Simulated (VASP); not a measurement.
Runs of VASP 6.6.1 on YSi. The structure is that of space group Pm-3m (No. 221), or close to it. The cells are those of the table. 

```csv
level,potentials or basis,cell,gap on the mesh (eV),pressure (GPa)
PBE,"VASP PAW PBE potentials, release 64 (Y_sv, Si)","a = 3.493 Å, 2 atoms",none,3.1
PBE,"VASP PAW PBE potentials, release 64 (Y_sv, Si)","a = 3.474 Å, 2 atoms",none,4.4
LDA,"VASP PAW LDA potentials, release 64 (Y_sv, Si)","a = 3.540 Å, 2 atoms",none,-4.7
PBE,"VASP PAW PBE potentials, release 64 (Y_sv, Si)","a = 3.550 Å, 2 atoms",none,(a)
revPBE,"VASP PAW PBE potentials, release 64 (Y_sv, Si)","a = 3.540 Å, 2 atoms",none,(b)
```

Alike in all rows: task single point; no spin polarisation; k mesh 10 × 10 × 10; cutoff (eV) 500; smearing gaussian 0.05 eV.

Q: Estimate the missing entries.

A: (a) -0.7; (b) 1.2.

Caveats: an odd number of electrons without spin polarisation forces a metal; a magnetic or distorted state may lie lower; the cell stands under pressure (at least some runs); the cell stands under tension (at least some runs); the PAW data sets were made with another functional, which shifts forces and pressure a little (at least some runs).

A k mesh can miss the band edges, and the runs leave out spin-orbit coupling on Y.

A gap of «none» marks levels without a gap at the run's occupations.

Wall time of the runs with 2 atoms in the input: revPBE single point, 38 s; LDA single point, 51 s; PBE single point (3 runs), 35 to 63 s each. They ran on one MPI rank of Intel Xeon (Emerald Rapids) or Intel Xeon 8481C. Launch command: `mpirun -np 1 vasp_std > vasp.out`. Each time covers all that its run computed. The hosts were shared with other jobs, which can slow a run.
